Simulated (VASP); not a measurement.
Wanted: the native input for a VASP 6.6.1 run.

```yaml
Task: single point
Functional: PBE
Potentials_or_basis: VASP PAW PBE potentials, release 64 (Na_pv, Cl)
Cutoff: 500 eV
k_mesh: 10 × 10 × 10
Occupations: gaussian, width 0.005 eV
Spin: no spin polarisation
Dipole_correction: no
Further_INCAR_settings: ALGO = Normal; EDIFF = 1e-06; NBANDS = 14
```

The structure of NaCl lies in POSCAR:

```
NaCl
1.0
    0.0000000000      2.8479479696      2.8479479696
    2.8479479696      0.0000000000      2.8479479696
    2.8479479696      2.8479479696      0.0000000000
Na Cl
1 1
Direct
    0.0000000000      0.0000000000      0.0000000000
    0.5000000000      0.5000000000      0.5000000000
```

The input as run:

INCAR

```
  PREC = Accurate
  ENCUT = 500
  EDIFF = 1E-6
  ISMEAR = 0
  SIGMA = 0.005
  LREAL = False
  LASPH = True
  NELM = 120
  ALGO = Normal
  ISIF = 2
  LWAVE = False
  LCHARG = True
  GGA = PE
  LELF = True
  LVHAR = True
  NBANDS = 14
  GGA_COMPAT = False
```

KPOINTS

```
Automatic mesh
0
Gamma
  10 10 10
```

Potentials or basis: VASP PAW PBE potentials, release 64 (Na_pv, Cl).

Run with:

```bash
$ cat potpaw_PBE.64/Na_pv/POTCAR potpaw_PBE.64/Cl/POTCAR > POTCAR
$ mpirun -np 1 vasp_std > vasp.out
```

It gave:

* Pressure: 0.0 GPa
* Band gap on the k mesh: 4.99 eV

Wall time 32 s on 1 thread of Intel Xeon 8481C (shared host), peak memory 0.17 GiB.
